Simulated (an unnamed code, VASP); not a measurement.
# Sc3Ga2As in VASP and in the unnamed code

```
Sc Ga As
1.0
     3.71360    0.00000    0.00000
    -1.85680    3.21607    0.00000
     0.00000    0.00000    9.53542
Sc Ga As
3 2 1
Direct
  0.00000 0.00000 0.75342
  0.00000 0.00000 0.24658
  0.00000 0.00000 0.00000
  0.33333 0.66667 0.50000
  0.66667 0.33333 0.50000
  0.00000 0.00000 0.50000
```

Alike in both runs: task relaxation of cell and atoms; functional PBE; k mesh 6 × 6 × 2; occupations gaussian, width 0.1 eV; no spin polarisation.

|  | VASP | unnamed code |
| --- | --- | --- |
| version | VASP 6.6.1 | unnamed code |
| potentials or method | VASP PAW PBE potentials, release 64 (Sc_sv, Ga_d, As) | scalar-relativistic, plane waves, PAW |
| plane-wave cutoff (eV) | 600 | 420 |
| valence electrons in the cell | 64 | 74 |

VASP gave:

| Quantity | Value |
| --- | --- |
| gap on the k mesh at the Fermi level, each at its own relaxed structure (eV) | none |
| relaxed volume (Å³/atom) | 32.13 |
| relaxed length of the cell vector where the two differ most in proportion (Å) | 10.954 |

Task: Which values does the unnamed code return?

Result: gap on the k mesh at the Fermi level, each at its own relaxed structure (eV): none; relaxed volume (Å³/atom): 32.26; relaxed length of the cell vector where the two differ most in proportion (Å): 10.975.

A gap of «none» marks a metal or a gap that the smearing closes. VASP's potentials hold 64 valence electrons a cell and the unnamed code's 74, so a difference there can come from the potentials and not from the codes.

Noted on VASP's run: the volume moved by over 15 %.

Run times:

|  | VASP | unnamed code |
| --- | --- | --- |
| wall time | not given | 110 s |
| run on | 1 core | 1 thread |
| processor | AMD EPYC 9R45 (Zen 5) | Intel Xeon at 2.7 GHz |
| launch command | `mpirun -np 1 vasp_std > vasp.out` | `dft run input.yaml --threads 1 --pin off --max-ram 2560MiB --backend cpu --events-out ev --progress --plain --runs-dir out` |

Each time is that of a single run on a shared host, so it is rough. The unnamed code's time covers its whole relaxation, of 10 steps. The unnamed code was a development build. These times show the scale of the cost.
